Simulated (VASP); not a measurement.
Input of a VASP 6.6.1 run:

The input INCAR:

```
SYSTEM = TiSi16
  PREC = Accurate
  ENCUT = 520
  EDIFF = 1E-6
  ISMEAR = 0
  SIGMA = 0.02
  LREAL = Auto
  LASPH = .True.
  NELM = 60
  ALGO = Normal
  ISIF = 2
  LWAVE = .False.
  LCHARG = .True.
  GGA = PE
  LELF = .True.
  LVHAR = .True.
  NBANDS = 52
```

File KPOINTS:

```
regular mesh
0
Gamma
  2 2 2
  0 0 0
```

Contents of POSCAR:

```
TiSi16
1.0
    0.0000000000      5.4300000000      5.4300000000
    5.4300000000      0.0000000000      5.4300000000
    5.4300000000      5.4300000000      0.0000000000
Si Ti
16 1
Direct
   -0.0001067219      0.0016923573     -0.0093638122
    0.1364916206      0.1384267956      0.0885433702
    0.0124398711      0.0130949355      0.4601232965
    0.1156611418      0.1158604052      0.6187274401
   -0.0000921731      0.5097078269     -0.0097643646
    0.1136798343      0.6278516575      0.1321825967
   -0.0300353591      0.5114458564      0.5056198895
    0.1158986188      0.6484175875      0.6181453959
    0.5076349908      0.0011359116     -0.0083322284
    0.6259899632      0.1148105893      0.1336089319
    0.5112023941     -0.0306309392      0.5072211786
    0.6480538674      0.1152779926      0.6197763352
    0.4874357274      0.4890963168      0.0364530387
    0.6261355433      0.6273160221      0.1334453039
    0.5112014733      0.5104990792      0.5072031308
    0.6114096685      0.6104385820      0.6658612339
    0.3434882136      0.3428176796      0.4688898711
```

Potentials or basis: VASP PAW PBE potentials, release 64 (Si, Ti_sv).

Command:

```console
$ cat potpaw_PBE.64/Si/POTCAR potpaw_PBE.64/Ti_sv/POTCAR > POTCAR
$ mpirun -np 1 vasp_std > vasp.out
```

Task: Predict the pressure.

Result: 4.7 GPa.

Task: Estimate the largest force.

Result: 2.122 eV/Å.

Forces on the atoms (eV/Å):
```
Si   0.089  0.095 -0.065
Si   0.064  0.065 -0.070
Si   0.045  0.042 -0.038
Si   0.078  0.079  0.073
Si   0.063  0.093 -0.094
Si   0.081  0.022 -0.081
Si   0.173  0.083 -0.171
Si  -0.070  0.082 -0.078
Si   0.088  0.059 -0.094
Si   0.015  0.085 -0.087
Si   0.088  0.176 -0.177
Si   0.079 -0.075 -0.074
Si   0.097  0.093 -0.095
Si   0.081  0.078 -0.024
Si   0.171  0.169 -0.083
Si   0.078  0.078 -0.076
Ti  -1.219 -1.224  1.234
```

Caveat: the k points lie up to 0.50 Å⁻¹ apart.

The PBE single point behind this (17 atoms in its input) needed 2.8 min of wall time on one MPI rank of Intel Xeon Platinum 8488C (Sapphire Rapids). The host was shared, so the time is rough.
